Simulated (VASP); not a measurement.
# ZnO (P6_3mc) in VASP: single point with LDA

Aim: the single point of ZnO with LDA.

Program: VASP 6.6.1. These are calculated values, not measurements. Logs are shortened: lines on timing, memory, paths and dates and some standing lists are left out, and cuts for length are marked.

### Step 1. The cell of the first run

The structure is hexagonal, space group P6_3mc (No. 186). Conventional cell: a = 3.187 Å, b = 3.187 Å, c = 5.152 Å, α = 90.00°, β = 90.00°, γ = 120.00°. Zn (site symmetry 3m) has 4 O at 1.94 to 1.95 Å within 2.6 Å. O (site symmetry 3m) has 4 Zn at 1.94 to 1.95 Å within 2.6 Å.

### Step 2. Single point, LDA

INCAR reads:

```
SYSTEM = ZnO
PREC = Accurate
ENCUT = 520
EDIFF = 1E-6
ISMEAR = 0
SIGMA = 0.02
LREAL = .FALSE.
LASPH = .TRUE.
NELM = 100
ALGO = Normal
ISIF = 2
LWAVE = .FALSE.
LCHARG = .TRUE.
GGA = CA
LELF = .TRUE.
LVHAR = .TRUE.
NBANDS = 26
```

KPOINTS reads:

```
Automatic mesh
0
G
  21 21 12
  0 0 0
```

POSCAR reads:

```
ZnO
1.0
    3.1871106320      0.0000000000      0.0000000000
   -1.5935553160      2.7601187720      0.0000000000
    0.0000000000      0.0000000000      5.1524904367
Zn O
2 2
Direct
    0.3333333333      0.6666666667      0.5002883120
    0.6666666667      0.3333333333      0.0002883120
    0.6666666667      0.3333333333      0.3787216880
    0.3333333333      0.6666666667      0.8787216880
```

Potentials or basis: VASP PAW LDA potentials, release 64 (Zn, O).

Started as:

```sh
> cat potpaw_LDA.64/Zn/POTCAR potpaw_LDA.64/O/POTCAR > POTCAR
> mpirun -np 1 vasp_std > vasp.out
```

OUTCAR:

```text
SYSTEM = ZnO
   PREC = Accurate
   ENCUT = 520
   EDIFF = 1E-6
   ISMEAR = 0
   LREAL = .FALSE.
   LASPH = .TRUE.
   NELM = 100
   ISIF = 2
   GGA = CA

 ion  position               nearest neighbor table
   1  0.333  0.667  0.500-   3 1.94   3 1.94   3 1.94   4 1.95
   2  0.667  0.333  0.000-   4 1.94   4 1.94   4 1.94   3 1.95
   3  0.667  0.333  0.379-   1 1.94   1 1.94   1 1.94   2 1.95
   4  0.333  0.667  0.879-   2 1.94   2 1.94   2 1.94   1 1.95

  LATTYP: Found a hexagonal cell.
 ALAT       =     3.1871106320
 C/A-ratio  =     1.6166650712

  Lattice vectors:

 A1 = (   3.1871106320,   0.0000000000,   0.0000000000)
 A2 = (  -1.5935553160,   2.7601187720,   0.0000000000)
 A3 = (   0.0000000000,   0.0000000000,   5.1524904367)

Analysis of symmetry for initial positions (statically):
=====================================================================
 Subroutine PRICEL returns:
 Original cell was already a primitive cell.

 Routine SETGRP: Setting up the symmetry group for a
 hexagonal supercell.

 Subroutine GETGRP returns: Found 12 space group operations
 (whereof  6 operations were pure point group operations)
 out of a pool of 24 trial point group operations.

The static configuration has the point symmetry C_3v.
 The point group associated with its full space group is C_6v.

Analysis of symmetry for dynamics (positions and initial velocities):
=====================================================================
 Subroutine PRICEL returns:
 Original cell was already a primitive cell.

 Routine SETGRP: Setting up the symmetry group for a
 hexagonal supercell.

 Subroutine GETGRP returns: Found 12 space group operations
 (whereof  6 operations were pure point group operations)
 out of a pool of 24 trial point group operations.

The dynamic configuration has the point symmetry C_3v.
 The point group associated with its full space group is C_6v.

 Subroutine INISYM returns: Found 12 space group operations
 (whereof  6 operations are pure point group operations),
 and found     1 'primitive' translations

----------------------------------------------------------------------------------------

                                     Primitive cell
[... 90 lines left out ...]
   LNONCOLLINEAR =      F non collinear calculations
   LSORBIT =      F    spin-orbit coupling
   LASPH  =      T    aspherical Exc in radial PAW
   ENCUT  =  520.0 eV  38.22 Ry    6.18 a.u.   5.93  5.93  9.58*2*pi/ulx,y,z
   NELM   =    100;   NELMIN=  2; NELMDL= -5     # of ELM steps
   EDIFF  = 0.1E-05   stopping-criterion for ELM
   LREAL  =      F    real-space projection
   EDIFFG = 0.1E-04   stopping-criterion for IOM
   NSW    =      0    number of steps for IOM
   IBRION =     -1    ionic relax: 0-MD 1-quasi-New 2-CG
   NFREE  =      0    steps in history (QN), initial steepest desc. (CG)
   ISIF   =      2    stress and relaxation
   ISYM   =      2    0-nonsym 1-usesym 2-fastsym
   POTIM  = 0.5000    time-step for ionic-motion
   TEBEG  =    0.0;   TEEND  =   0.0 temperature during run
   PSTRESS=    0.0 pullay stress
   NELECT =      36.0000    total number of electrons
   NUPDOWN=      -1.0000    fix difference up-down
   EMIN   =  10.00;   EMAX   =-10.00  energy-range for DOS
   EFERMI =   0.00;   METHOD = LEGACY
   ISMEAR =     0;   SIGMA  =   0.02  broadening in eV -4-tet -1-fermi 0-gaus
   EFERMI_NEDOS =   21; number of points for ismear=-14 and -15
   IALGO  =     38    algorithm
   IMIX   =      4    mixing-type and parameters
     AMIX     =   0.40;   BMIX     =  1.00
     AMIX_MAG =   1.60;   BMIX_MAG =  1.00
  volume/ion in A,a.u.               =      11.33        76.47
  Fermi-wavevector in a.u.,A,eV,Ry     =   1.516102  2.865017 31.273861  2.298564
  Thomas-Fermi vector in A             =   2.625536
   LORBIT       =      0    0 simple, 1 ext, 2 COOP (PROOUT), +10 PAW based schemes
   GGA     = CA    functional components
   LHFCALC =     F    Hartree Fock is set to
   AEXX    =    0.0000 exact exchange contribution
   IVDW    =     0    specifies the selected vdW correction
   LEPSILON=     F    determine dielectric tensor
   LRPA    =     F    only Hartree local field effects (RPA)
 non-spin polarized calculation
 Gauss-broadening in eV      SIGMA  =   0.02
  energy-cutoff  :      520.00
  volume of cell :       45.33
 maximum number of plane-waves:      1240
 NGX is ok and might be reduce to    24

 number of electron      35.9999984 magnetization

 Free energy of the ion-electron system (eV)
  ---------------------------------------------------
  ext. energy  EPLUGINS =         0.00000000
  ---------------------------------------------------
  free energy    TOTEN  =       -21.15688669 eV

  energy without entropy =      -21.15688669  energy(sigma->0) =      -21.15688669

 E-fermi :   1.4458     XC(G=0): -11.7256

 val. band max:        1.3518202672   @ k =   0.0000   0.0000   0.0000
 cond. band min:       2.1605109606   @ k =   0.0000   0.0000   0.0000
 fundamental gap:      0.8086906933
 Fermi energy:         1.4458225759

 k-point     1 :       0.0000    0.0000    0.0000
  band No.  band energies     occupation
      1     -16.8728      2.00000
      2     -16.0298      2.00000
      3      -4.7733      2.00000
      4      -4.6808      2.00000
      5      -4.6808      2.00000
      6      -4.6424      2.00000
[... 685 lines left out ...]
     25      14.6242      0.00000
     26      16.2662      0.00000

 [... further k-points ...]

------------------------ aborting loop because EDIFF is reached ----------------------------------------

  FORCE on cell =-STRESS in cart. coord.  units (eV):
  Direction    XX          YY          ZZ          XY          YZ          ZX
  --------------------------------------------------------------------------------------
  -------------------------------------------------------------------------------------
  Total        0.3211269      0.3211269      0.3152802      0.0000000      0.0000000      0.0000000
  in kB       11.3512885     11.3512885     11.1446176      0.0000000      0.0000000      0.0000000
  external PRESSURE =      11.2823982 kB  Pullay stress =       0.0000000 kB

 VOLUME and BASIS-vectors are now :
 -----------------------------------------------------------------------------
  energy-cutoff  :      520.00
  volume of cell :       45.33
      direct lattice vectors                 reciprocal lattice vectors
     3.187110632  0.000000000  0.000000000     0.313763818  0.181151625  0.000000000
    -1.593555316  2.760118772  0.000000000     0.000000000  0.362303249  0.000000000
     0.000000000  0.000000000  5.152490437     0.000000000  0.000000000  0.194080904

 POSITION                                       TOTAL-FORCE (eV/Angst)
 -----------------------------------------------------------------------------------
     -0.00000      1.84008      2.57773         0.000000     -0.000000      0.001903
      1.59356      0.92004      0.00149        -0.000000      0.000000      0.001903
      1.59356      0.92004      1.95136        -0.000000      0.000000     -0.001903
     -0.00000      1.84008      4.52761         0.000000      0.000000     -0.001903
 -----------------------------------------------------------------------------------
    total drift:                                0.000001      0.000001      0.000020

  FREE ENERGIE OF THE ION-ELECTRON SYSTEM (eV)
  ---------------------------------------------------
  free  energy   TOTEN  =       -21.1568866867 eV

  energy  without entropy=      -21.1568866867  energy(sigma->0) =      -21.15688669
```

stdout:

```text
POSCAR found type information on POSCAR ZnO
 POSCAR found :  2 types and       4 ions
 scaLAPACK will be used
 LDA part: xc-table for (Slater(with rela. corr.)+CA(PZ))
 , standard interpolation
 POSCAR, INCAR and KPOINTS ok, starting setup
 FFT: planning ... GRIDC
 FFT: planning ... GRID_SOFT
 FFT: planning ... GRID
 WAVECAR not read
 entering main loop
```

Wall time 5.2 min (1 thread of Intel Xeon Platinum 8375C at 2.90GHz (Ice Lake), shared host); peak memory 0.4 GiB.

What came out:

- Free energy: -21.1569 eV
- Pressure: 1.1 GPa
- Band gap on the k mesh: 0.81 eV

Levels at points of the mesh, in eV from the valence-band top:
| k point | band 14 | band 15 | band 16 | band 17 | band 18 | band 19 | band 20 | band 21 | band 22 | band 23 |
| --- | --- | --- | --- | --- | --- | --- | --- | --- | --- | --- |
| (0.00, 0.00, 0.00) | -0.86 | -0.86 | -0.10 | 0.00 | 0.00 | 0.81 | 5.29 | 8.20 | 12.96 | 12.96 |
| (0.00, 0.00, 0.50) | -2.33 | -0.43 | -0.43 | -0.43 | -0.43 | 3.49 | 3.49 | 10.06 | 10.06 | 13.27 |

A k mesh can miss the band edges. A hybrid or GW would open this gap; LDA tends to underestimate it.
